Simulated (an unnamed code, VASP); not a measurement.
**Two plane-wave programs on Ir**

```
Ir
1.0
     2.66534    0.00000    0.00000
    -1.33267    2.30825    0.00000
     0.00000    0.00000    4.75503
Ir
2
Direct
  0.66667 0.33333 0.75000
  0.33333 0.66667 0.25000
```

Alike in both runs: task single point; functional r2SCAN; k mesh 24 × 24 × 12; occupations gaussian, width 0.15 eV; no spin polarisation.

|  | VASP | unnamed code |
| --- | --- | --- |
| version | VASP 6.6.1 | unnamed code |
| potentials or method | VASP PAW PBE potentials, release 64 (Ir) | scalar-relativistic, plane waves, PAW |
| plane-wave cutoff (eV) | 520 | 500 |
| valence electrons in the cell | 18 | 34 |

The unnamed code gave:

| Property | Result |
| --- | --- |
| gap on the k mesh at the Fermi level (eV) | none |
| pressure (GPa) | -5.0 |
| traceless stress, the component that is largest in VASP (GPa) | -21.66 |

Task: Estimate VASP's values.

Result: gap on the k mesh at the Fermi level (eV): none; pressure (GPa): -2.8; traceless stress, the component that is largest in VASP (GPa): -21.94.

VASP's potentials were made for PBE, not for r2SCAN. A gap of «none» marks a metal or a gap that the smearing closes. The functional is the same, so the differences come from potentials, cutoffs and numerics. VASP's potentials hold 18 valence electrons a cell and the unnamed code's 34, so a difference there can come from the potentials and not from the codes.

Spin-orbit coupling is off throughout.

Time and hardware:

|  | VASP | unnamed code |
| --- | --- | --- |
| wall time | not given | 52 s |
| run on | 1 core | 1 thread |
| processor | Intel Xeon 8259CL | Arm Neoverse N1 |
| launch command | `mpirun -np 1 vasp_std > vasp.out` | `dft run input.yaml --threads 1 --pin off --max-ram 2560MiB --backend cpu --events-out ev --progress --plain --runs-dir out` |

Each run was timed once on a host shared with other jobs, which can slow it. A run may also have computed things that aren't shown. The unnamed code was a development build.
